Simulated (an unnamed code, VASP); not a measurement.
**Two plane-wave programs on Na**

File INCAR:

```
  PREC = Accurate
  ENCUT = 520
  EDIFF = 1E-7
  ISMEAR = 0
  SIGMA = 0.15
  LREAL = False
  LASPH = True
  NELM = 100
  ALGO = Fast
  ISIF = 2
  LWAVE = False
  LCHARG = False
  GGA = PS
  NBANDS = 10
```

Contents of KPOINTS:

```
Automatic mesh
0
Gamma
  16 16 16
```

Contents of POSCAR:

```
Na
1.0
   -1.8325000000      1.8325000000      2.4815000000
    1.8325000000     -1.8325000000      2.4815000000
    1.8325000000      1.8325000000     -2.4815000000
Na
1
Direct
    0.0000000000      0.0000000000      0.0000000000
```

Input for the unnamed code:

```yaml
crystal:
  lattice:
    - [-1.8325, 1.8325, 2.4815]
    - [1.8325, -1.8325, 2.4815]
    - [1.8325, 1.8325, -2.4815]
  atoms:
    - { symbol: Na, position: [0.0, 0.0, 0.0] }
basis:
  ecutwfc: 520.0
kpoints:
  mp_grid: { grid: [16, 16, 16] }
hamiltonian:
  xc: pbesol
scf:
  occupations: { method: gaussian, width: 0.15 }
output:
  forces: true
  stress: true
  eigenvalues: true
```

Alike in both runs: task single point; functional PBEsol; k mesh 16 × 16 × 16; occupations gaussian, width 0.15 eV; no spin polarisation.

|  | VASP | unnamed code |
| --- | --- | --- |
| version | VASP 6.6.1 | unnamed code |
| potentials or method | VASP PAW PBE potentials, release 64 (Na_pv) | scalar-relativistic, plane waves, PAW |
| plane-wave cutoff (eV) | 520 | 520 |
| valence electrons in the cell | 7 | 9 |

|  | VASP | unnamed code | unnamed code less VASP |
| --- | --- | --- | --- |
| gap on the k mesh at the Fermi level (eV) | none | none | - |
| pressure (GPa) | 0.8 | 0.8 | -0.03 |

VASP's potentials were made for PBE, not for PBEsol. A gap of «none» marks a metal or a gap that the smearing closes. VASP's potentials hold 7 valence electrons a cell and the unnamed code's 9, so a difference there can come from the potentials and not from the codes.

Run times:

|  | unnamed code | VASP |
| --- | --- | --- |
| wall time | 7.1 s | not given |
| run on | 1 thread | 1 core |
| processor | Arm Neoverse V1 | Intel Xeon 8259CL |
| launch command | `dft run input.yaml --threads 1 --pin off --max-ram 2048MiB --backend cpu --events-out ev --progress --plain --runs-dir out` | `mpirun -np 1 vasp_std > vasp.out` |

Each time is that of a single run on a shared host, so it is rough. A time includes anything else that the run computed. The unnamed code was a development build.
